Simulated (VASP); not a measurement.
A run of VASP 6.6.1 is set up as follows.

Contents of INCAR:

```
ALGO = Normal
EDIFF = 1E-6
ENCUT = 500
GGA = CA
GGA_COMPAT = F
ISIF = 2
ISMEAR = 1
LASPH = T
LCHARG = T
LELF = T
LREAL = F
LVHAR = T
LWAVE = F
NBANDS = 16
NELM = 120
PREC = Accurate
SIGMA = 0.15
```

Contents of KPOINTS:

```
k-points
0
Gamma
  10 10 6
```

File POSCAR:

```
Si
1.0
    3.8313170000      0.0000000000      0.0000000000
   -1.9156590000      3.3180180000      0.0000000000
    0.0000000000      0.0000000000      6.2481870400
Si
4
Direct
    0.3333333333      0.6666666667      0.0630090000
    0.6666666667      0.3333333333      0.5630100000
    0.3333333333      0.6666666667      0.4369910000
    0.6666666667      0.3333333333      0.9369900000
```

Potentials or basis: VASP PAW LDA potentials, release 64 (Si).

The run is started by

```sh
$ cat potpaw_LDA.64/Si/POTCAR > POTCAR
$ mpirun -np 1 vasp_std > vasp.out
```

Q: Estimate the pressure.

A: -0.7 GPa.

Q: Estimate the band gap on the k mesh.

A: 0.22 eV (least direct gap 0.81 eV).

Q: What does it give for the largest force?

A: 0.157 eV/Å.

Stress tensor (GPa, compression positive):
```
-1.82  0.00  0.00
 0.00 -1.82  0.00
 0.00  0.00  1.41
```

A k mesh can miss the band edges.

The LDA single point behind this (4 atoms in its input) took 43 s (wall time) on one MPI rank of Intel Xeon 8481C. The host was shared with other jobs, which can slow a run.
